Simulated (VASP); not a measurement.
Set up this calculation in VASP 6.6.1, as the native input.

```yaml
Task: relaxation of the atoms
Functional: PBEsol
Potentials_or_basis: VASP PAW PBE potentials, release 64 (Co, Si)
Cutoff: 520 eV
k_mesh: 8 × 8 × 8
Occupations: gaussian, width 0.1 eV
Spin: no spin polarisation
Dipole_correction: no
Further_INCAR_settings: ALGO = Normal; EDIFF = 1e-06; IBRION = 2; EDIFFG = -0.01; NSW = 50
```

The structure of CoSi lies in POSCAR:

```
CoSi
1.0
    4.2028662984      0.0000000000      0.0000000000
    0.0000000000      4.2028662984      0.0000000000
    0.0000000000      0.0000000000      4.2028662984
Co Si
4 4
Direct
    0.1478867652      0.1478867652      0.1478867652
    0.3521132348      0.8521132348      0.6478867652
    0.6478867652      0.3521132348      0.8521132348
    0.8521132348      0.6478867652      0.3521132348
    0.8442669631      0.8442669631      0.8442669631
    0.6557330369      0.1557330369      0.3442669631
    0.3442669631      0.6557330369      0.1557330369
    0.1557330369      0.3442669631      0.6557330369
```

One way to write it, as run:

INCAR

```
PREC     = Accurate       # precision mode
ENCUT    = 520            # plane-wave cutoff, eV
EDIFF    = 1E-6           # SCF threshold, eV
ISMEAR   = 0              # smearing method
SIGMA    = 0.1            # smearing width, eV
LREAL    = False          # projectors in reciprocal space
LASPH    = True           # aspherical terms in the spheres
NELM     = 80             # most SCF steps
ALGO     = Normal         # electronic algorithm
ISIF     = 2              # what is computed and relaxed
LWAVE    = False          # write WAVECAR
LCHARG   = False          # write CHGCAR
GGA      = PS             # functional
IBRION   = 2              # ionic algorithm
NSW      = 50             # ionic steps
EDIFFG   = -0.01          # ionic threshold
```

KPOINTS

```
Automatic mesh
0
Gamma
  8 8 8
```

Potentials or basis: VASP PAW PBE potentials, release 64 (Co, Si).

Command:

```sh
$ cat potpaw_PBE.64/Co/POTCAR potpaw_PBE.64/Si/POTCAR > POTCAR
$ mpirun -np 1 vasp_std > vasp.out
```

It gave:

```yaml
Energy_gained_by_relaxing: 0.1 meV/atom
Ionic_steps: 3
Pressure_after_relaxing: 41.8 GPa
Largest_force_after_relaxing: 0.008 eV/Å
Band_gap_on_the_k_mesh: zero (bands 26 and 27 overlap by 0.27 eV)
```

Caveat: the PAW data sets were made with another functional, which shifts forces and pressure a little; the run has no spin polarisation.

Wall time 4.4 min on 1 thread of Intel Xeon 8259CL, with other jobs on the host, peak memory 0.23 GiB.
